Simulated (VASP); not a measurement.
# ErO (F-43m) in VASP: further runs

Runs on ErO. Level: LDA. Tasks: single point.

Program: VASP 6.6.1. These are calculated values, not measurements. Logs are shortened: lines on timing, memory, paths and dates and some standing lists are left out, and cuts for length are marked.

**1. The cell of the first run**

The structure is cubic, space group F-43m (No. 216). The conventional cell has a = 5.004 Å, b = 5.004 Å, c = 5.004 Å, α = 90.00°, β = 90.00°, γ = 90.00°. Er (site symmetry -43m) has 4 O at 2.17 Å within 2.9 Å. Within 2.9 Å of O (site symmetry -43m) lie 4 Er at 2.17 Å.

**2. Single point, LDA, collinear spin, ferromagnetic start**

File INCAR:

```
PREC     = Accurate       # precision mode
ENCUT    = 600            # plane-wave cutoff, eV
EDIFF    = 1E-6           # SCF threshold, eV
ISMEAR   = 0              # smearing method
SIGMA    = 0.05           # smearing width, eV
LREAL    = False          # projectors in reciprocal space
LASPH    = True           # aspherical terms in the spheres
NELM     = 200            # most SCF steps
ALGO     = Normal         # electronic algorithm
ISIF     = 2              # what is computed and relaxed
LWAVE    = False          # write WAVECAR
LCHARG   = True           # write CHGCAR
ISPIN    = 2              # spin polarisation
MAGMOM   = 1.5 0          # initial moments
LORBIT   = 11             # projections on sites
NUPDOWN  = 1.5            # fixed moment
LMAXMIX  = 6              # l up to which the mixer works
GGA      = CA             # functional
LELF     = True           # ELF
LVHAR    = True         
NBANDS   = 25             # bands
GGA_COMPAT= False
```

File KPOINTS:

```
regular mesh
0
Gamma
  7 7 7
```

File POSCAR:

```
ErO
1.0
    0.0000000000      2.5020698400      2.5020698400
    2.5020698400      0.0000000000      2.5020698400
    2.5020698400      2.5020698400      0.0000000000
Er O
1 1
Direct
    0.0000000000      0.0000000000      0.0000000000
    0.2500000000      0.2500000000      0.2500000000
```

Potentials or basis: VASP PAW PBE potentials, release 64 (Er, O).

The run is started by

```
> cat potpaw_PBE.64/Er/POTCAR potpaw_PBE.64/O/POTCAR > POTCAR
> mpirun -np 1 vasp_std > vasp.out
```

OUTCAR:

```text
PREC = Accurate
   ENCUT = 600
   EDIFF = 1E-6
   ISMEAR = 0
   LREAL = False
   LASPH = True
   NELM = 200
   ISIF = 2
   ISPIN = 2
   LORBIT = 11
   NUPDOWN = 1.5
   GGA = CA

 ion  position               nearest neighbor table
   1  0.000  0.000  0.000-   2 2.17   2 2.17   2 2.17   2 2.17
   2  0.250  0.250  0.250-   1 2.17   1 2.17   1 2.17   1 2.17

  LATTYP: Found a face centered cubic cell.
 ALAT       =     5.0041396800

  Lattice vectors:

 A1 = (   0.0000000000,   2.5020698400,   2.5020698400)
 A2 = (   2.5020698400,   0.0000000000,   2.5020698400)
 A3 = (   2.5020698400,   2.5020698400,   0.0000000000)

Analysis of symmetry for initial positions (statically):
=====================================================================
 Subroutine PRICEL returns:
 Original cell was already a primitive cell.

 Routine SETGRP: Setting up the symmetry group for a
 face centered cubic supercell.

 Subroutine GETGRP returns: Found 24 space group operations
 (whereof 24 operations were pure point group operations)
 out of a pool of 48 trial point group operations.

The static configuration has the point symmetry T_d .

Analysis of symmetry for dynamics (positions and initial velocities):
=====================================================================
 Subroutine PRICEL returns:
 Original cell was already a primitive cell.

 Routine SETGRP: Setting up the symmetry group for a
 face centered cubic supercell.

 Subroutine GETGRP returns: Found 24 space group operations
 (whereof 24 operations were pure point group operations)
 out of a pool of 48 trial point group operations.

The dynamic configuration has the point symmetry T_d .

Analysis of structural, dynamic, and magnetic symmetry:
=====================================================================
 Subroutine PRICEL returns:
 Original cell was already a primitive cell.

 Routine SETGRP: Setting up the symmetry group for a
 face centered cubic supercell.

 Subroutine GETGRP returns: Found 24 space group operations
 (whereof 24 operations were pure point group operations)
 out of a pool of 48 trial point group operations.

The overall configuration has the point symmetry T_d .

 Subroutine INISYM returns: Found 24 space group operations
 (whereof 24 operations are pure point group operations),
 and found     1 'primitive' translations

----------------------------------------------------------------------------------------

                                     Primitive cell

  volume of cell :      31.3277

  direct lattice vectors                    reciprocal lattice vectors
     0.000000000  2.502069840  2.502069840    -0.199834550  0.199834550  0.199834550
     2.502069840  0.000000000  2.502069840     0.199834550 -0.199834550  0.199834550
     2.502069840  2.502069840  0.000000000     0.199834550  0.199834550 -0.199834550

  length of vectors
     3.538461102  3.538461102  3.538461102     0.346123593  0.346123593  0.346123593

  position of ions in fractional coordinates (direct lattice)
     0.000000000  0.000000000  0.000000000
     0.250000000  0.250000000  0.250000000

  ion indices of the primitive-cell ions
   primitive index   ion index
                 1           1
                 2           2

----------------------------------------------------------------------------------------

 KPOINTS: regular mesh

Automatic generation of k-mesh.
 Grid dimensions read from file:
 generate k-points for:    7    7    7

 Generating k-lattice:

  Cartesian coordinates                     Fractional coordinates (reciprocal lattice)
    -0.028547793  0.028547793  0.028547793     0.142857143  0.000000000  0.000000000
     0.028547793 -0.028547793  0.028547793     0.000000000  0.142857143  0.000000000
     0.028547793  0.028547793 -0.028547793     0.000000000  0.000000000  0.142857143

  Length of vectors
     0.049446228  0.049446228  0.049446228

  Shift w.r.t. Gamma in fractional coordinates (k-lattice)
     0.000000000  0.000000000  0.000000000

 Subroutine IBZKPT returns following result:
 ===========================================

 Found     20 irreducible k-points:

 Following reciprocal coordinates:
            Coordinates               Weight
  0.000000  0.000000  0.000000      1.000000
  0.142857  0.000000  0.000000      8.000000
  0.285714  0.000000  0.000000      8.000000
  0.428571  0.000000  0.000000      8.000000
  0.142857  0.142857  0.000000      6.000000
  0.285714  0.142857  0.000000     24.000000
[... 12 lines left out ...]
 -0.428571  0.428571  0.142857     24.000000
 -0.285714  0.428571  0.142857     24.000000
   k-points           NKPTS =     20   k-points in BZ     NKDIM =     20   number of bands    NBANDS=     25
   number of dos      NEDOS =    301   number of ions     NIONS =      2
   total plane-waves  NPLWV =  21952
   dimension x,y,z NGX =    28 NGY =   28 NGZ =   28
   dimension x,y,z NGXF=    56 NGYF=   56 NGZF=   56
   ions per type =               1   1
   NGX,Y,Z   is equivalent  to a cutoff of  13.16, 13.16, 13.16 a.u.
   NGXF,Y,Z  is equivalent  to a cutoff of  26.31, 26.31, 26.31 a.u.
 SYSTEM =  unknown system
   PREC   = accura    normal or accurate (medium, high low for compatibility)
   ISTART =      0    job   : 0-new  1-cont  2-samecut
   ICHARG =      2    charge: 1-file 2-atom 10-const
   ISPIN  =      2    spin polarized calculation?
   LNONCOLLINEAR =      F non collinear calculations
   LSORBIT =      F    spin-orbit coupling
   LASPH  =      T    aspherical Exc in radial PAW
   ENCUT  =  600.0 eV  44.10 Ry    6.64 a.u.   7.07  7.07  7.07*2*pi/ulx,y,z
   NELM   =    200;   NELMIN=  2; NELMDL= -5     # of ELM steps
   EDIFF  = 0.1E-05   stopping-criterion for ELM
   LREAL  =      F    real-space projection
   EDIFFG = 0.1E-04   stopping-criterion for IOM
   NSW    =      0    number of steps for IOM
   IBRION =     -1    ionic relax: 0-MD 1-quasi-New 2-CG
   NFREE  =      0    steps in history (QN), initial steepest desc. (CG)
   ISIF   =      2    stress and relaxation
   ISYM   =      2    0-nonsym 1-usesym 2-fastsym
   POTIM  = 0.5000    time-step for ionic-motion
   TEBEG  =    0.0;   TEEND  =   0.0 temperature during run
   PSTRESS=    0.0 pullay stress
   NELECT =      28.0000    total number of electrons
   NUPDOWN=       1.5000    fix difference up-down
   EMIN   =  10.00;   EMAX   =-10.00  energy-range for DOS
   EFERMI =   0.00;   METHOD = LEGACY
   ISMEAR =     0;   SIGMA  =   0.05  broadening in eV -4-tet -1-fermi 0-gaus
   EFERMI_NEDOS =   21; number of points for ismear=-14 and -15
   IALGO  =     38    algorithm
   IMIX   =      4    mixing-type and parameters
     AMIX     =   0.40;   BMIX     =  1.00
     AMIX_MAG =   1.60;   BMIX_MAG =  1.00
  volume/ion in A,a.u.               =      15.66       105.70
  Fermi-wavevector in a.u.,A,eV,Ry     =   1.576951  2.980004 33.834602  2.486773
  Thomas-Fermi vector in A             =   2.677706
   LORBIT       =     11    0 simple, 1 ext, 2 COOP (PROOUT), +10 PAW based schemes
   GGA     = CA    functional components
   LHFCALC =     F    Hartree Fock is set to
   AEXX    =    0.0000 exact exchange contribution
   IVDW    =     0    specifies the selected vdW correction
   LEPSILON=     F    determine dielectric tensor
   LRPA    =     F    only Hartree local field effects (RPA)
 spin polarized calculation
 Gauss-broadening in eV      SIGMA  =   0.05
  energy-cutoff  :      600.00
  volume of cell :       31.33
 maximum number of plane-waves:      1059
   NGX = 15   NGY = 15   NGZ = 15

 number of electron      27.9999996 magnetization       1.5000000

 Free energy of the ion-electron system (eV)
  ---------------------------------------------------
  ext. energy  EPLUGINS =         0.00000000
  ---------------------------------------------------
  free energy    TOTEN  =       -16.66177528 eV

  energy without entropy =      -16.63902617  energy(sigma->0) =      -16.65040073

 E-fermi :   4.0968     XC(G=0): -11.6043

 val. band max:        4.0906986390   @ k =  -0.2857   0.1429   0.0000
 cond. band min:       3.7569365305   @ k =   0.0000   0.0000   0.0000
 fundamental gap:     -0.3337621085
 Fermi energy:         3.0512589833

 spin component 1

 k-point     1 :       0.0000    0.0000    0.0000
  band No.  band energies     occupation
      1     -44.4178      1.00000
      2     -18.6059      1.00000
      3     -18.6059      1.00000
      4     -18.6059      1.00000
      5     -15.7200      1.00000
      6      -2.1528      1.00000
[... 17 lines left out ...]
     24      18.1061      0.00000
     25      18.1061      0.00000

 k-point     2 :       0.1429    0.0000    0.0000
  band No.  band energies     occupation
      1     -44.4060      1.00000
      2     -19.0190      1.00000
      3     -18.6319      1.00000
      4     -18.6319      1.00000
      5     -15.3300      1.00000
      6      -2.2767      1.00000
[... 17 lines left out ...]
     24      18.5624      0.00000
     25      19.9615      0.00000

 k-point     3 :       0.2857    0.0000    0.0000
  band No.  band energies     occupation
      1     -44.3792      1.00000
      2     -19.7064      1.00000
      3     -18.6896      1.00000
      4     -18.6896      1.00000
      5     -14.7266      1.00000
      6      -2.1738      1.00000
[... 440 lines left out ...]
 k-point    19 :      -0.4286    0.4286    0.1429
  band No.  band energies     occupation
      1     -44.3370      1.00000
      2     -20.2131      1.00000
      3     -19.0558      1.00000
      4     -18.9366      1.00000
      5     -13.9086      1.00000
      6      -2.5349      1.00000
[... 17 lines left out ...]
     24      17.7725      0.00000
     25      21.4017      0.00000

 k-point    20 :      -0.2857    0.4286    0.1429
  band No.  band energies     occupation
      1     -44.3351      1.00000
      2     -20.1887      1.00000
      3     -19.1598      1.00000
      4     -18.9230      1.00000
      5     -13.8537      1.00000
      6      -2.0824      1.00000
[... 17 lines left out ...]
     24      18.1062      0.00000
     25      22.2567      0.00000
 Fermi energy:         4.0967837895

 spin component 2

 k-point     1 :       0.0000    0.0000    0.0000
  band No.  band energies     occupation
      1     -43.7809      1.00000
      2     -18.1671      1.00000
      3     -18.1671      1.00000
      4     -18.1671      1.00000
      5     -15.7059      1.00000
      6      -2.1333      1.00000
[... 17 lines left out ...]
     24      18.0775      0.00000
     25      18.0775      0.00000

 k-point     2 :       0.1429    0.0000    0.0000
  band No.  band energies     occupation
      1     -43.7682      1.00000
      2     -18.6392      1.00000
      3     -18.1948      1.00000
      4     -18.1948      1.00000
      5     -15.2631      1.00000
      6      -2.2732      1.00000
[... 17 lines left out ...]
     24      18.5293      0.00000
     25      19.7413      0.00000

 k-point     3 :       0.2857    0.0000    0.0000
  band No.  band energies     occupation
      1     -43.7395      1.00000
      2     -19.3816      1.00000
      3     -18.2561      1.00000
      4     -18.2561      1.00000
      5     -14.6206      1.00000
      6      -2.1707      1.00000
[... 440 lines left out ...]
 k-point    19 :      -0.4286    0.4286    0.1429
  band No.  band energies     occupation
      1     -43.6941      1.00000
      2     -19.9217      1.00000
      3     -18.6482      1.00000
      4     -18.5195      1.00000
      5     -13.7601      1.00000
      6      -2.5295      1.00000
[... 17 lines left out ...]
     24      17.8253      0.00000
     25      21.4276      0.00000

 k-point    20 :      -0.2857    0.4286    0.1429
  band No.  band energies     occupation
      1     -43.6921      1.00000
      2     -19.8975      1.00000
      3     -18.7595      1.00000
      4     -18.5051      1.00000
      5     -13.6998      1.00000
      6      -2.0571      1.00000
[... 17 lines left out ...]
     24      18.1473      0.00000
     25      22.8512      0.00000

------------------------ aborting loop because EDIFF is reached ----------------------------------------

  FORCE on cell =-STRESS in cart. coord.  units (eV):
  Direction    XX          YY          ZZ          XY          YZ          ZX
  --------------------------------------------------------------------------------------
  -------------------------------------------------------------------------------------
  Total        1.3895585      1.3895585      1.3895585      0.0000000     -0.0000000      0.0000000
  in kB       71.0655516     71.0655516     71.0655516      0.0000000     -0.0000000      0.0000000
  external PRESSURE =      71.0655516 kB  Pullay stress =       0.0000000 kB

 VOLUME and BASIS-vectors are now :
 -----------------------------------------------------------------------------
  energy-cutoff  :      600.00
  volume of cell :       31.33
      direct lattice vectors                 reciprocal lattice vectors
     0.000000000  2.502069840  2.502069840    -0.199834550  0.199834550  0.199834550
     2.502069840  0.000000000  2.502069840     0.199834550 -0.199834550  0.199834550
     2.502069840  2.502069840  0.000000000     0.199834550  0.199834550 -0.199834550

 POSITION                                       TOTAL-FORCE (eV/Angst)
 -----------------------------------------------------------------------------------
      0.00000      0.00000      0.00000         0.000000      0.000000      0.000000
      1.25103      1.25103      1.25103        -0.000000     -0.000000     -0.000000
 -----------------------------------------------------------------------------------
    total drift:                               -0.000000     -0.000000     -0.000000

  FREE ENERGIE OF THE ION-ELECTRON SYSTEM (eV)
  ---------------------------------------------------
  free  energy   TOTEN  =       -16.6617752819 eV

  energy  without entropy=      -16.6390261738  energy(sigma->0) =      -16.65040073

 total charge

# of ion       s       p       d       f       tot
--------------------------------------------------
    1        2.085   5.823   0.501  11.470  19.879
    2        1.554   3.483   0.000   0.000   5.037
--------------------------------------------------
tot          3.639   9.306   0.501  11.470  24.916

 magnetization (x)

# of ion       s       p       d       f       tot
--------------------------------------------------
    1       -0.004  -0.022  -0.025   1.680   1.629
    2       -0.002   0.008   0.000   0.000   0.006
--------------------------------------------------
tot         -0.006  -0.013  -0.025   1.680   1.635
```

It took 48 s on 1 thread of Intel Xeon 8481C, shared host; peak memory 0.18 GiB.

Results:

```yaml
Free_energy: -16.6618 eV
Pressure: 7.1 GPa
Net_moment: 1.50 μB per cell
Site_moments: Er +1.63; O +0.01 μB
Valence_electrons_inside_the_program's_atomic_spheres: Er 19.88; O 5.04
```

Caveat: the magnetic or orbital state may not be the lowest; the cell stands under pressure; the PAW data sets were made with another functional, which shifts forces and pressure a little; spin-orbit coupling is left out, which moves the levels of the heavy elements; the total moment is fixed, so each spin has its own Fermi level and the state may be an excited one; semilocal functionals describe open f shells poorly, which spoils levels, moments and volumes.

(Continued in part 2 of 2.)
